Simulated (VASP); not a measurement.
# MgSe (F-43m) in VASP: further runs

The runs below take MgSe through single point, with PBE, PBEsol.

All numbers are computed with VASP 6.6.1; they aren't measurements. Logs are shortened: lines on timing, memory, paths and dates and some standing lists are left out, and cuts for length are marked.

**1. The cell of the first run**

The structure is cubic, space group F-43m (No. 216). The conventional cell has a = 5.947 Å, b = 5.947 Å, c = 5.947 Å, α = 90.00°, β = 90.00°, γ = 90.00°. Mg (site symmetry -43m) has 4 Se at 2.58 Å within 3.4 Å. Within 3.4 Å of Se (site symmetry -43m) lie 4 Mg at 2.58 Å.

**2. Single point, PBE**

The input, INCAR:

```
SYSTEM = MgSe
PREC = Accurate ; ENCUT = 600
EDIFF = 1E-6 ; ISMEAR = 0
SIGMA = 0.01 ; LREAL = .False.
LASPH = .True. ; NELM = 120
ALGO = Normal ; ISIF = 2
LWAVE = .False. ; LCHARG = .False.
GGA = PE ; NBANDS = 11
GGA_COMPAT = .False.
```

The input, KPOINTS:

```
regular mesh
0
Gamma
  4 4 4
  0 0 0
```

The input, POSCAR:

```
MgSe
1.0
    0.0000000000      2.9735414851      2.9735414851
    2.9735414851      0.0000000000      2.9735414851
    2.9735414851      2.9735414851      0.0000000000
Mg Se
1 1
Direct
    0.0000000000      0.0000000000      0.0000000000
    0.2500000000      0.2500000000      0.2500000000
```

Potentials or basis: VASP PAW PBE potentials, release 64 (Mg, Se).

Run with:

```sh
$ cat potpaw_PBE.64/Mg/POTCAR potpaw_PBE.64/Se/POTCAR > POTCAR
$ mpirun -np 1 vasp_std > vasp.out
```

OUTCAR:

```text
SYSTEM = MgSe
   PREC = Accurate
   ENCUT = 600
   EDIFF = 1E-6
   ISMEAR = 0
   LREAL = .False.
   LASPH = .True.
   NELM = 120
   ISIF = 2
   GGA = PE

 ion  position               nearest neighbor table
   1  0.000  0.000  0.000-   2 2.58   2 2.58   2 2.58   2 2.58
   2  0.250  0.250  0.250-   1 2.58   1 2.58   1 2.58   1 2.58

  LATTYP: Found a face centered cubic cell.
 ALAT       =     5.9470829702

  Lattice vectors:

 A1 = (   0.0000000000,   2.9735414851,   2.9735414851)
 A2 = (   2.9735414851,   0.0000000000,   2.9735414851)
 A3 = (   2.9735414851,   2.9735414851,   0.0000000000)

Analysis of symmetry for initial positions (statically):
=====================================================================
 Subroutine PRICEL returns:
 Original cell was already a primitive cell.

 Routine SETGRP: Setting up the symmetry group for a
 face centered cubic supercell.

 Subroutine GETGRP returns: Found 24 space group operations
 (whereof 24 operations were pure point group operations)
 out of a pool of 48 trial point group operations.

The static configuration has the point symmetry T_d .

Analysis of symmetry for dynamics (positions and initial velocities):
=====================================================================
 Subroutine PRICEL returns:
 Original cell was already a primitive cell.

 Routine SETGRP: Setting up the symmetry group for a
 face centered cubic supercell.

 Subroutine GETGRP returns: Found 24 space group operations
 (whereof 24 operations were pure point group operations)
 out of a pool of 48 trial point group operations.

The dynamic configuration has the point symmetry T_d .

 Subroutine INISYM returns: Found 24 space group operations
 (whereof 24 operations are pure point group operations),
 and found     1 'primitive' translations

----------------------------------------------------------------------------------------

                                     Primitive cell

  volume of cell :      52.5838

  direct lattice vectors                    reciprocal lattice vectors
     0.000000000  2.973541485  2.973541485    -0.168149663  0.168149663  0.168149663
     2.973541485  0.000000000  2.973541485     0.168149663 -0.168149663  0.168149663
     2.973541485  2.973541485  0.000000000     0.168149663  0.168149663 -0.168149663

  length of vectors
     4.205222697  4.205222697  4.205222697     0.291243760  0.291243760  0.291243760

  position of ions in fractional coordinates (direct lattice)
     0.000000000  0.000000000  0.000000000
     0.250000000  0.250000000  0.250000000

  ion indices of the primitive-cell ions
   primitive index   ion index
                 1           1
                 2           2

----------------------------------------------------------------------------------------

 KPOINTS: regular mesh

Automatic generation of k-mesh.
 Grid dimensions read from file:
 generate k-points for:    4    4    4

 Generating k-lattice:

  Cartesian coordinates                     Fractional coordinates (reciprocal lattice)
    -0.042037416  0.042037416  0.042037416     0.250000000  0.000000000  0.000000000
     0.042037416 -0.042037416  0.042037416     0.000000000  0.250000000  0.000000000
     0.042037416  0.042037416 -0.042037416     0.000000000  0.000000000  0.250000000

  Length of vectors
     0.072810940  0.072810940  0.072810940

  Shift w.r.t. Gamma in fractional coordinates (k-lattice)
     0.000000000  0.000000000  0.000000000

 Subroutine IBZKPT returns following result:
 ===========================================

 Found      8 irreducible k-points:

 Following reciprocal coordinates:
            Coordinates               Weight
  0.000000  0.000000  0.000000      1.000000
  0.250000  0.000000  0.000000      8.000000
  0.500000  0.000000  0.000000      4.000000
  0.250000  0.250000  0.000000      6.000000
  0.500000  0.250000  0.000000     24.000000
 -0.250000  0.250000  0.000000     12.000000
  0.500000  0.500000  0.000000      3.000000
 -0.250000  0.500000  0.250000      6.000000
   k-points           NKPTS =      8   k-points in BZ     NKDIM =      8   number of bands    NBANDS=     11
   number of dos      NEDOS =    301   number of ions     NIONS =      2
   total plane-waves  NPLWV =  46656
   dimension x,y,z NGX =    36 NGY =   36 NGZ =   36
   dimension x,y,z NGXF=    72 NGYF=   72 NGZF=   72
   ions per type =               1   1
   NGX,Y,Z   is equivalent  to a cutoff of  14.23, 14.23, 14.23 a.u.
   NGXF,Y,Z  is equivalent  to a cutoff of  28.46, 28.46, 28.46 a.u.
 SYSTEM =  MgSe
   PREC   = accura    normal or accurate (medium, high low for compatibility)
   ISTART =      0    job   : 0-new  1-cont  2-samecut
   ICHARG =      2    charge: 1-file 2-atom 10-const
   ISPIN  =      1    spin polarized calculation?
   LNONCOLLINEAR =      F non collinear calculations
   LSORBIT =      F    spin-orbit coupling
   LASPH  =      T    aspherical Exc in radial PAW
   ENCUT  =  600.0 eV  44.10 Ry    6.64 a.u.   8.40  8.40  8.40*2*pi/ulx,y,z
   NELM   =    120;   NELMIN=  2; NELMDL= -5     # of ELM steps
   EDIFF  = 0.1E-05   stopping-criterion for ELM
   LREAL  =      F    real-space projection
[... 7 lines left out ...]
   TEBEG  =    0.0;   TEEND  =   0.0 temperature during run
   PSTRESS=    0.0 pullay stress
   NELECT =       8.0000    total number of electrons
   NUPDOWN=      -1.0000    fix difference up-down
   EMIN   =  10.00;   EMAX   =-10.00  energy-range for DOS
   EFERMI =   0.00;   METHOD = LEGACY
   ISMEAR =     0;   SIGMA  =   0.01  broadening in eV -4-tet -1-fermi 0-gaus
   EFERMI_NEDOS =   21; number of points for ismear=-14 and -15
   IALGO  =     38    algorithm
   IMIX   =      4    mixing-type and parameters
     AMIX     =   0.40;   BMIX     =  1.00
     AMIX_MAG =   1.60;   BMIX_MAG =  1.00
  volume/ion in A,a.u.               =      26.29       177.43
  Fermi-wavevector in a.u.,A,eV,Ry     =   0.873952  1.651529 10.392018  0.763792
  Thomas-Fermi vector in A             =   1.993415
   LORBIT       =      0    0 simple, 1 ext, 2 COOP (PROOUT), +10 PAW based schemes
   GGA     = PE    functional components
   LHFCALC =     F    Hartree Fock is set to
   AEXX    =    0.0000 exact exchange contribution
   IVDW    =     0    specifies the selected vdW correction
   LEPSILON=     F    determine dielectric tensor
   LRPA    =     F    only Hartree local field effects (RPA)
 non-spin polarized calculation
 Gauss-broadening in eV      SIGMA  =   0.01
  energy-cutoff  :      600.00
  volume of cell :       52.58
 maximum number of plane-waves:      1807
 NGX is ok and might be reduce to    36
   NGX = 17   NGY = 17   NGZ = 17

 number of electron       8.0000000 magnetization

 Free energy of the ion-electron system (eV)
  ---------------------------------------------------
  ext. energy  EPLUGINS =         0.00000000
  ---------------------------------------------------
  free energy    TOTEN  =        -7.49437128 eV

  energy without entropy =       -7.49437128  energy(sigma->0) =       -7.49437128

 E-fermi :   0.7797     XC(G=0):  -8.1750

 val. band max:        0.6838348701   @ k =   0.0000   0.0000   0.0000
 cond. band min:       3.3176460459   @ k =   0.0000   0.0000   0.0000
 fundamental gap:      2.6338111758
 Fermi energy:         0.7797479421

 k-point     1 :       0.0000    0.0000    0.0000
  band No.  band energies     occupation
      1     -10.9144      2.00000
      2       0.6838      2.00000
      3       0.6838      2.00000
      4       0.6838      2.00000
      5       3.3176      0.00000
      6       7.7874      0.00000
      7       7.7874      0.00000
      8       7.7874      0.00000
      9      10.9610      0.00000
     10      10.9610      0.00000
     11      12.3406      0.00000

 k-point     2 :       0.2500    0.0000    0.0000
  band No.  band energies     occupation
      1     -10.6544      2.00000
      2      -1.2889      2.00000
      3       0.4882      2.00000
      4       0.4882      2.00000
      5       4.8528      0.00000
      6       7.8411      0.00000
      7       8.0471      0.00000
      8       8.0471      0.00000
      9      10.4049      0.00000
     10      10.4049      0.00000
     11      11.5549      0.00000

 k-point     3 :       0.5000    0.0000    0.0000
  band No.  band energies     occupation
      1     -10.3565      2.00000
      2      -2.5233      2.00000
      3       0.3175      2.00000
      4       0.3175      2.00000
      5       4.8988      0.00000
      6       7.6062      0.00000
      7       7.6062      0.00000
      8       8.8618      0.00000
      9      12.2499      0.00000
     10      13.4591      0.00000
     11      13.4591      0.00000

 k-point     4 :       0.2500    0.2500    0.0000
  band No.  band energies     occupation
      1     -10.5686      2.00000
      2      -1.2039      2.00000
      3       0.0657      2.00000
      4       0.0657      2.00000
      5       5.2813      0.00000
      6       6.3197      0.00000
      7       8.4427      0.00000
      8       9.3698      0.00000
      9       9.3698      0.00000
     10      11.9624      0.00000
     11      14.8862      0.00000

 k-point     5 :       0.5000    0.2500    0.0000
  band No.  band energies     occupation
      1     -10.2697      2.00000
      2      -2.0799      2.00000
      3      -0.7196      2.00000
      4      -0.0893      2.00000
      5       5.3030      0.00000
      6       7.0568      0.00000
      7       8.4393      0.00000
      8       9.2617      0.00000
      9      11.4269      0.00000
     10      13.3849      0.00000
     11      14.3835      0.00000

 k-point     6 :      -0.2500    0.2500    0.0000
  band No.  band energies     occupation
      1     -10.3686      2.00000
      2      -1.8600      2.00000
      3      -0.7951      2.00000
      4       0.2958      2.00000
      5       6.2010      0.00000
      6       7.0404      0.00000
      7       8.0496      0.00000
      8       8.6445      0.00000
      9       9.9434      0.00000
     10      12.5846      0.00000
     11      13.9948      0.00000

 k-point     7 :       0.5000    0.5000    0.0000
  band No.  band energies     occupation
      1     -10.1743      2.00000
      2      -2.2545      2.00000
      3      -0.4244      2.00000
      4      -0.4244      2.00000
      5       4.1126      0.00000
      6       5.5651      0.00000
      7      11.3931      0.00000
      8      11.9477      0.00000
      9      11.9477      0.00000
     10      14.2418      0.00000
     11      14.2418      0.00000

 k-point     8 :      -0.2500    0.5000    0.2500
  band No.  band energies     occupation
      1     -10.1684      2.00000
      2      -1.7968      2.00000
      3      -1.1923      2.00000
      4      -0.7128      2.00000
      5       5.8825      0.00000
      6       7.8020      0.00000
      7       8.2112      0.00000
      8       8.3867      0.00000
      9      12.1835      0.00000
     10      13.5133      0.00000
     11      14.1646      0.00000

------------------------ aborting loop because EDIFF is reached ----------------------------------------

  FORCE on cell =-STRESS in cart. coord.  units (eV):
  Direction    XX          YY          ZZ          XY          YZ          ZX
  --------------------------------------------------------------------------------------
  -------------------------------------------------------------------------------------
  Total        0.3949525      0.3949525      0.3949525     -0.0000000      0.0000000      0.0000000
  in kB       12.0338183     12.0338183     12.0338183     -0.0000000      0.0000000      0.0000000
  external PRESSURE =      12.0338183 kB  Pullay stress =       0.0000000 kB

 VOLUME and BASIS-vectors are now :
 -----------------------------------------------------------------------------
  energy-cutoff  :      600.00
  volume of cell :       52.58
      direct lattice vectors                 reciprocal lattice vectors
     0.000000000  2.973541485  2.973541485    -0.168149663  0.168149663  0.168149663
     2.973541485  0.000000000  2.973541485     0.168149663 -0.168149663  0.168149663
     2.973541485  2.973541485  0.000000000     0.168149663  0.168149663 -0.168149663

 POSITION                                       TOTAL-FORCE (eV/Angst)
 -----------------------------------------------------------------------------------
      0.00000      0.00000      0.00000         0.000000      0.000000      0.000000
      1.48677      1.48677      1.48677        -0.000000     -0.000000     -0.000000
 -----------------------------------------------------------------------------------
    total drift:                                0.000000      0.000000      0.000000

  FREE ENERGIE OF THE ION-ELECTRON SYSTEM (eV)
  ---------------------------------------------------
  free  energy   TOTEN  =        -7.4943712821 eV

  energy  without entropy=       -7.4943712821  energy(sigma->0) =       -7.49437128
```

Run time: 5.2 s. Hardware: 1 thread of Intel Xeon 6975P-C (Granite Rapids), shared host; peak memory 0.2 GiB.

Results:

* Free energy: -7.4944 eV
* Pressure: 1.2 GPa
* Band gap on the k mesh: 2.63 eV

Caveat: the k points lie up to 0.46 Å⁻¹ apart.

(Part 1 of 2 ends here.)
